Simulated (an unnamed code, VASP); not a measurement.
Cr in VASP and in the unnamed code

Contents of INCAR:

```
ALGO = Normal
EDIFF = 1E-6
ENCUT = 500
GGA_COMPAT = F
ISIF = 2
ISMEAR = -1
LASPH = T
LCHARG = T
LELF = T
LREAL = F
LVHAR = T
LWAVE = F
NBANDS = 12
NELM = 120
PREC = Accurate
SIGMA = 0.1
```

File KPOINTS:

```
k-points
0
Gamma
  4 4 4
```

POSCAR

```
Cr
1.0
   -1.3942485114      1.3942485114      1.3942485114
    1.3942485114     -1.3942485114      1.3942485114
    1.3942485114      1.3942485114     -1.3942485114
Cr
1
Direct
    0.0000000000      0.0000000000      0.0000000000
```

Input for the unnamed code:

```yaml
crystal:
  lattice:
    - [-1.3942485114, 1.3942485114, 1.3942485114]
    - [1.3942485114, -1.3942485114, 1.3942485114]
    - [1.3942485114, 1.3942485114, -1.3942485114]
  atoms:
    - { symbol: Cr, position: [0.0, 0.0, 0.0] }
hamiltonian:
  xc: lda
  pseudopotentials:
    kind: paw
    paw:
      Cr: "pseudopotentials/Cr.paw"
basis:
  ecutwfc: 420
  fft_grid_basis: typed
kpoints:
  mp_grid: { grid: [4, 4, 4], shift: [0, 0, 0] }
magnetization:
  spin_polarized: false
scf:
  occupations: { method: fermi_dirac, width: 0.1 }
  lower_state_search: "off"
output:
  stress: true
```

Alike in both runs: task single point; functional LDA; k mesh 4 × 4 × 4; occupations fermi-dirac, width 0.1 eV; no spin polarisation.

|  | VASP | unnamed code |
| --- | --- | --- |
| version | VASP 6.6.1 | unnamed code |
| potentials or method | VASP PAW LDA potentials, release 64 (Cr_pv), cutoff 500 eV | plane waves (420 eV) with PAW, scalar-relativistic |
| valence electrons in the cell | 12 | 14 |

VASP gave:

* pressure (GPa): -1.1

Task: What did the unnamed code give for the same quantities?

Result: Pressure (GPa): -1.2.

LDA's correlation is that of Perdew and Zunger in VASP and of Perdew and Wang (1992) in the unnamed code. VASP's potentials hold 12 valence electrons a cell and the unnamed code's 14, so a difference there can come from the potentials and not from the codes.

The k mesh is coarse, so the values compare programs but aren't converged.

Cost of the runs:

- unnamed code: 0.28 s of wall time on 2 threads of an Arm Neoverse V1, started by `dft run input.yaml --threads 2 --pin off --max-ram 5120MiB --backend cpu --events-out ev --progress --plain --runs-dir out`.

Each run was timed once on a shared host, so it is rough. A run may also have computed things that aren't shown. The unnamed code was a development build. These times show the scale of the cost.
